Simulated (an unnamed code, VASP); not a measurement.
N: VASP beside the unnamed code

```
CELL_PARAMETERS angstrom
3.33868 0.00000 0.00000
-1.66934 2.89138 0.00000
0.00000 0.00000 5.41880
ATOMIC_POSITIONS crystal
N 0.33333 0.66667 0.25000
N 0.66667 0.33333 0.75000
```

Change from the starting cell: strain -0.080 along x and y, -0.080 along z, atoms carried along.

Alike in both runs: task single point; functional LDA; k mesh 15 × 15 × 8; occupations gaussian, width 0.15 eV; no spin polarisation.

```csv
,VASP,unnamed code
version,VASP 6.6.1,unnamed code
potentials or method,"VASP PAW LDA potentials, release 64 (N)","scalar-relativistic, plane waves, PAW"
plane-wave cutoff (eV),520,420
valence electrons in the cell,10,10
```

```tsv
	VASP	unnamed code	unnamed code less VASP
gap on the k mesh at the Fermi level (eV)	none	none	-
pressure (GPa)	-14.2	-14.1	+0.09
```

LDA's correlation is that of Perdew and Zunger in VASP and of Perdew and Wang (1992) in the unnamed code. A gap of «none» marks a metal or a gap that the smearing closes.
